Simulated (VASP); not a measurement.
Set up this calculation in VASP 6.6.1, as the native input.

```
Task                   : single point
Functional             : LDA
Potentials or basis    : VASP PAW LDA potentials, release 64 (Sb)
Cutoff                 : 500 eV
k mesh                 : 14 × 14 × 8
Occupations            : fermi-dirac, width 0.05 eV
Spin                   : no spin polarisation
Dipole correction      : no
Further INCAR settings : ALGO = Normal; EDIFF = 1e-06; NBANDS = 12
```

The structure of Sb lies in POSCAR:

```
Sb
1.0
    2.6669246315      0.0000000000      0.0000000000
   -1.3334623157      2.3096244809      0.0000000000
    0.0000000000      0.0000000000      4.1683984088
Sb
2
Direct
    0.3333333333      0.6666666667      0.2500000000
    0.6666666667      0.3333333333      0.7500000000
```

This isn't the form of Sb at room conditions, which is rhombohedral.

These files were run (other wordings do the same):

INCAR

```
PREC     = Accurate       # precision mode
ENCUT    = 500            # plane-wave cutoff, eV
EDIFF    = 1E-6           # SCF threshold, eV
ISMEAR   = -1             # smearing method
SIGMA    = 0.05           # smearing width, eV
LREAL    = F              # projectors in reciprocal space
LASPH    = T              # aspherical terms in the spheres
NELM     = 120            # most SCF steps
ALGO     = Normal         # electronic algorithm
ISIF     = 2              # what is computed and relaxed
LWAVE    = F              # write WAVECAR
LCHARG   = T              # write CHGCAR
GGA      = CA             # functional
LELF     = T              # ELF
LVHAR    = T            
NBANDS   = 12             # bands
GGA_COMPAT= F
```

KPOINTS

```
regular mesh
0
Gamma
  14 14 8
```

Potentials or basis: VASP PAW LDA potentials, release 64 (Sb).

Launch:

```console
$ cat potpaw_LDA.64/Sb/POTCAR > POTCAR
$ mpirun -np 1 vasp_std > vasp.out
```

Results of the run:

```
Pressure               : 252.0 GPa
Band gap on the k mesh : zero (bands 5 and 6 overlap by 14.61 eV)
```

Caveat: the cell stands under pressure; spin-orbit coupling is left out, which moves the levels of the heavy elements.

Run time: 21 s on 1 thread of Intel Xeon 8481C (shared host), peak memory 0.14 GiB.
